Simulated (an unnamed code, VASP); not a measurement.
**One calculation of AlOsF4, two programs**

```
Os Al F
1.0
     3.24851    0.00000    0.00000
     0.00000    3.24851    0.00000
     0.00000    0.00000    5.59925
Os Al F
1 1 4
Direct
  0.50000 0.50000 0.50000
  0.00000 0.00000 0.00000
  0.50000 0.00000 0.00000
  0.00000 0.50000 0.00000
  0.00000 0.00000 0.27700
  0.00000 0.00000 0.72300
```

Alike in both runs: task relaxation of cell and atoms; functional PBE; k mesh 6 × 6 × 3; no spin polarisation.

|  | VASP | unnamed code |
| --- | --- | --- |
| version | VASP 6.6.1 | unnamed code |
| potentials or method | VASP PAW PBE potentials, release 64 (Os_sv_GW, Al, F), cutoff 600 eV | PAW plane waves |
| occupations | fermi-dirac, width 0.1 eV | fermi-dirac |
| valence electrons in the cell | 47 | 47 |

```tsv
	VASP	unnamed code	unnamed code less VASP
gap on the k mesh at the Fermi level, each at its own relaxed structure (eV)	none	none	-
relaxed volume (Å³/atom)	12.98	13.24	+0.261
relaxed cell length with the largest relative difference (Å)	6.400	6.528	+0.1281
```

A gap of «none» marks a metal or a gap that the smearing closes.

The k mesh is coarse, so the values compare programs but aren't converged. Spin-orbit coupling is off throughout. Noted on VASP's run: the volume moved by over 15 %.

How long it took:

- unnamed code: 47 s of wall time on 1 thread of an AMD EPYC 7R13 (Zen 3), started by `dft run input.yaml --threads 1 --pin off --max-ram 2560MiB --backend cpu --events-out ev --progress --plain --runs-dir out`.

Each run was timed once on a shared host, so it is rough. The unnamed code's time covers its whole relaxation, of 19 steps. The unnamed code was a development build.
